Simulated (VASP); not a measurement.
Wanted: the native input for a VASP 6.6.1 run.

```
Task                   : single point
Functional             : PBE
Potentials or basis    : VASP PAW PBE potentials, release 64 (Ti_sv, H)
Cutoff                 : 520 eV
k mesh                 : 6 × 6 × 1
Occupations            : gaussian, width 0.1 eV
Spin                   : no spin polarisation
Dipole correction      : yes
Further INCAR settings : ALGO = Normal; EDIFF = 1e-06; NBANDS = 47
```

The structure of Ti3H lies in POSCAR:

```
Ti3H
1.0
    4.6037402166      0.0000000000      0.0000000000
   -2.3018701083      3.9869559800      0.0000000000
    0.0000000000      0.0000000000     22.4968207969
Ti H
6 2
Direct
    0.6666666667      0.3333333333      0.1778029010
    0.3333333333      0.6666666667      0.2195747826
    0.0000000000      0.0000000000      0.2613466643
    0.6666666667      0.3333333333      0.2980472831
    0.3333333333      0.6666666667      0.3304570154
    0.0000000000      0.0000000000      0.3776898467
    0.2863049736      0.7136950264      0.5110420224
    0.3803616930      0.6196383070      0.5110420224
```

These files were run (other wordings do the same):

INCAR

```
PREC     = Accurate       # precision mode
ENCUT    = 520            # plane-wave cutoff, eV
EDIFF    = 1E-6           # SCF threshold, eV
ISMEAR   = 0              # smearing method
SIGMA    = 0.1            # smearing width, eV
LREAL    = False          # projectors in reciprocal space
LASPH    = True           # aspherical terms in the spheres
NELM     = 100            # most SCF steps
ALGO     = Normal         # electronic algorithm
ISIF     = 2              # what is computed and relaxed
LWAVE    = False          # write WAVECAR
LCHARG   = False          # write CHGCAR
LDIPOL   = True         
IDIPOL   = 3            
DIPOL    = 0.5 0.5 0.336
GGA      = PE             # functional
NBANDS   = 47             # bands
```

KPOINTS

```
Automatic mesh
0
Gamma
  6 6 1
```

Potentials or basis: VASP PAW PBE potentials, release 64 (Ti_sv, H).

Command:

```console
$ cat potpaw_PBE.64/Ti_sv/POTCAR potpaw_PBE.64/H/POTCAR > POTCAR
$ mpirun -np 1 vasp_std > vasp.out
```

It gave:

```
Largest force          : 0.565 eV/Å
Band gap on the k mesh : zero (bands 37 and 38 overlap by 0.25 eV)
```

It took 6 min on 1 thread of Intel(R) Xeon(R) 6975P-C (Granite Rapids) (shared host), peak memory 0.56 GiB.
